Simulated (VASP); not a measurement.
# AlGaN2 (P1) in VASP: further runs

The runs below take AlGaN2 through single point, with LDA.

Everything below comes from runs of VASP 6.6.1. Logs are shortened: lines on timing, memory, paths and dates and some standing lists are left out, and cuts for length are marked.

## (1) The cell of the first run

The typed cell holds 8 atoms: a = 3.141 Å, b = 3.141 Å, c = 8.879 Å, α = 93.38°, β = 86.62°, γ = 90.00°.

## (2) Single point, LDA (the part above a cut slid along it)

INCAR

```
ALGO = Normal
EDIFF = 1E-6
ENCUT = 600
GGA_COMPAT = False
ISIF = 2
ISMEAR = 0
LASPH = True
LCHARG = False
LREAL = False
LWAVE = False
NBANDS = 36
NELM = 120
PREC = Accurate
SIGMA = 0.05
```

KPOINTS

```
k-points
0
Gamma
  7 7 3
```

POSCAR

```
AlGaN2
1.0
   -3.1408770487      0.0000000000      0.0000000000
    0.0000000000     -3.1408770487      0.0000000000
   -0.5235842040      0.5235842040      8.8476758800
Al Ga N
2 2 4
Direct
    0.3640644850      0.6359355150      0.8154500000
    0.4474144850      0.5525855150      0.3154500000
   -0.0942605150      0.0942605150      0.5654500000
   -0.0109105150      0.0109105150      0.0654500000
    0.3442051131      0.1557948869      0.9345824050
    0.4275551131      0.0724448869      0.4345824050
   -0.1160761431      0.6160761431      0.6963175950
   -0.0327261431      0.5327261431      0.1963175950
```

Potentials or basis: VASP PAW LDA potentials, release 64 (Al, Ga_d, N).

The run is started by

```bash
> cat potpaw_LDA.64/Al/POTCAR potpaw_LDA.64/Ga_d/POTCAR potpaw_LDA.64/N/POTCAR > POTCAR
> mpirun -np 1 vasp_std > vasp.out
```

OUTCAR:

```text
EDIFF = 1E-6
   ENCUT = 600
   ISIF = 2
   ISMEAR = 0
   LASPH = True
   LREAL = False
   NELM = 120
   PREC = Accurate

 ion  position               nearest neighbor table
   1  0.364  0.636  0.815-   7 1.89   5 1.89   5 1.89   7 1.89   4 2.66   3 3.13   3 3.13   3 3.13
                             3 3.13
   2  0.447  0.553  0.315-   8 1.89   6 1.89   6 1.89   8 1.89   3 3.13   4 3.13   3 3.13   4 3.13
                             4 3.13   3 3.13   4 3.13   3 3.13
   3  0.906  0.094  0.565-   6 1.95   7 1.95   6 1.95   7 1.95   2 3.13   1 3.13   1 3.13   2 3.13
                             2 3.13   1 3.13   1 3.13   2 3.13
   4  0.989  0.011  0.065-   5 1.65   8 1.95   8 1.95   1 2.66   2 3.13   2 3.13   2 3.13   2 3.13

   5  0.344  0.156  0.935-   4 1.65   1 1.89   1 1.89
   6  0.428  0.072  0.435-   2 1.89   2 1.89   3 1.95   3 1.95
   7  0.884  0.616  0.696-   1 1.89   1 1.89   3 1.95   3 1.95
   8  0.967  0.533  0.196-   2 1.89   2 1.89   4 1.95   4 1.95

  LATTYP: Found a base centered monoclinic cell.
 ALAT       =     4.4418709200
 B/A-ratio  =     1.0000000000
 C/A-ratio  =     1.9988438275
 COS(beta)  =    -0.0833982114

  Lattice vectors:

 A1 = (   0.0000000000,  -3.1408770487,   0.0000000000)
 A2 = (   3.1408770487,   0.0000000000,   0.0000000000)
 A3 = (  -0.5235842040,   0.5235842040,   8.8476758800)

Analysis of symmetry for initial positions (statically):
=====================================================================
 Subroutine PRICEL returns:
 Original cell was already a primitive cell.

 Routine SETGRP: Setting up the symmetry group for a
 base centered monoclinic supercell.

 Subroutine GETGRP returns: Found  1 space group operations
 (whereof  1 operations were pure point group operations)
 out of a pool of  4 trial point group operations.

The static configuration has the point symmetry C_1 .

Analysis of symmetry for dynamics (positions and initial velocities):
=====================================================================
 Subroutine PRICEL returns:
 Original cell was already a primitive cell.

 Routine SETGRP: Setting up the symmetry group for a
 base centered monoclinic supercell.

 Subroutine GETGRP returns: Found  1 space group operations
 (whereof  1 operations were pure point group operations)
 out of a pool of  4 trial point group operations.

The dynamic configuration has the point symmetry C_1 .

 Subroutine INISYM returns: Found  1 space group operations
 (whereof  1 operations are pure point group operations),
 and found     1 'primitive' translations

[... 112 lines left out ...]
   ISIF   =      2    stress and relaxation
   ISYM   =      2    0-nonsym 1-usesym 2-fastsym
   POTIM  = 0.5000    time-step for ionic-motion
   TEBEG  =    0.0;   TEEND  =   0.0 temperature during run
   PSTRESS=    0.0 pullay stress
   NELECT =      52.0000    total number of electrons
   NUPDOWN=      -1.0000    fix difference up-down
   EMIN   =  10.00;   EMAX   =-10.00  energy-range for DOS
   EFERMI =   0.00;   METHOD = LEGACY
   ISMEAR =     0;   SIGMA  =   0.05  broadening in eV -4-tet -1-fermi 0-gaus
   EFERMI_NEDOS =   21; number of points for ismear=-14 and -15
   IALGO  =     38    algorithm
   IMIX   =      4    mixing-type and parameters
     AMIX     =   0.40;   BMIX     =  1.00
     AMIX_MAG =   1.60;   BMIX_MAG =  1.00
  volume/ion in A,a.u.               =      10.91        73.63
  Fermi-wavevector in a.u.,A,eV,Ry     =   1.377523  2.603141 25.818009  1.897570
  Thomas-Fermi vector in A             =   2.502669
   LORBIT       =      0    0 simple, 1 ext, 2 COOP (PROOUT), +10 PAW based schemes
   GGA     = CA    functional components
   LHFCALC =     F    Hartree Fock is set to
   AEXX    =    0.0000 exact exchange contribution
   IVDW    =     0    specifies the selected vdW correction
   LEPSILON=     F    determine dielectric tensor
   LRPA    =     F    only Hartree local field effects (RPA)
 non-spin polarized calculation
 Gauss-broadening in eV      SIGMA  =   0.05
  energy-cutoff  :      600.00
  volume of cell :       87.28
 maximum number of plane-waves:      2931
 NGX is ok and might be reduce to    28
   NGX = 13   NGY = 13   NGZ = 35

 number of electron      52.0000006 magnetization

 Free energy of the ion-electron system (eV)
  ---------------------------------------------------
  ext. energy  EPLUGINS =         0.00000000
  ---------------------------------------------------
  free energy    TOTEN  =       -58.85684500 eV

  energy without entropy =      -58.85684500  energy(sigma->0) =      -58.85684500

 E-fermi :   5.7965     XC(G=0): -11.7159

 val. band max:        5.5548335474   @ k =   0.0000   0.4286   0.0000
 cond. band min:       7.8607905854   @ k =   0.0000   0.0000   0.0000
 fundamental gap:      2.3059570380
 Fermi energy:         5.7965267616

 k-point     1 :       0.0000    0.0000    0.0000
  band No.  band energies     occupation
      1     -10.3151      2.00000
      2      -9.5120      2.00000
      3      -9.1035      2.00000
      4      -8.7646      2.00000
      5      -8.0513      2.00000
      6      -7.9946      2.00000
[... 925 lines left out ...]
     35      15.8785      0.00000
     36      16.8120      0.00000

 [... further k-points ...]

------------------------ aborting loop because EDIFF is reached ----------------------------------------

  FORCE on cell =-STRESS in cart. coord.  units (eV):
  Direction    XX          YY          ZZ          XY          YZ          ZX
  --------------------------------------------------------------------------------------
  -------------------------------------------------------------------------------------
  Total        2.0362710     -3.2645895      4.9666876      1.7417049     -2.0071844      7.3462486
  in kB       37.3779152    -59.9250051     91.1688240     31.9708423    -36.8439998    134.8481923
  external PRESSURE =      22.8739114 kB  Pullay stress =       0.0000000 kB

 VOLUME and BASIS-vectors are now :
 -----------------------------------------------------------------------------
  energy-cutoff  :      600.00
  volume of cell :       87.28
      direct lattice vectors                 reciprocal lattice vectors
    -3.140877049  0.000000000  0.000000000    -0.318382409  0.000000000 -0.018841106
     0.000000000 -3.140877049  0.000000000     0.000000000 -0.318382409  0.018841106
    -0.523584204  0.523584204  8.847675880     0.000000000  0.000000000  0.113024032

 POSITION                                       TOTAL-FORCE (eV/Angst)
 -----------------------------------------------------------------------------------
     -1.57044     -1.57044      7.21484        -0.467018      0.267776     -0.495623
     -1.57044     -1.57044      2.79100        -0.075835     -0.105772      0.190157
     -3.14088     -0.00000      5.00292        -0.008878     -0.021396      0.089021
     -3.14088     -0.00000      0.57908         4.332720      0.694242      4.793379
     -1.57044      0.00000      8.26888        -4.616184     -0.306337     -4.568366
     -1.57044      0.00000      3.84504         0.067578     -0.033015      0.066880
     -3.14088     -1.57044      6.16079         0.004917      0.153596     -0.278214
     -3.14088     -1.57044      1.73695         0.762700     -0.649094      0.202765
 -----------------------------------------------------------------------------------
    total drift:                                0.000056      0.000226      0.000154

  FREE ENERGIE OF THE ION-ELECTRON SYSTEM (eV)
  ---------------------------------------------------
  free  energy   TOTEN  =       -58.8568450040 eV

  energy  without entropy=      -58.8568450040  energy(sigma->0) =      -58.85684500
```

stdout:

```text
POSCAR found type information on POSCAR AlGaN
 POSCAR found :  3 types and       8 ions
 scaLAPACK will be used
 LDA part: xc-table for (Slater(with rela. corr.)+CA(PZ))
 , standard interpolation
 POSCAR, INCAR and KPOINTS ok, starting setup
 FFT: planning ... GRIDC
 FFT: planning ... GRID_SOFT
 FFT: planning ... GRID
 WAVECAR not read
 entering main loop
```

Run time: 4.8 min. Hardware: 1 thread of Oxide Virtual Turin-like, shared host; peak memory 0.32 GiB.

Results:

```yaml
Free_energy: -58.8568 eV
Pressure: 2.3 GPa
Largest_force: 6.502 eV/Å
Band_gap_on_the_k_mesh: 2.31 eV (least direct gap 2.36 eV)
```

Forces on the atoms (eV/Å):
```
Al  -0.467  0.268 -0.496
Al  -0.076 -0.106  0.190
Ga  -0.009 -0.021  0.089
Ga   4.333  0.694  4.793
N   -4.616 -0.306 -4.568
N    0.068 -0.033  0.067
N    0.005  0.154 -0.278
N    0.763 -0.649  0.203
```

Caveat: the cell differs from its parent crystal (the part above a cut slid along it); the stress differs along the axes, from -6 to 9 GPa; forces of over 1 eV/Å act on the atoms, so gaps and moduli don't describe the material at rest. A k mesh can miss the band edges.

(Continued in part 2 of 2.)
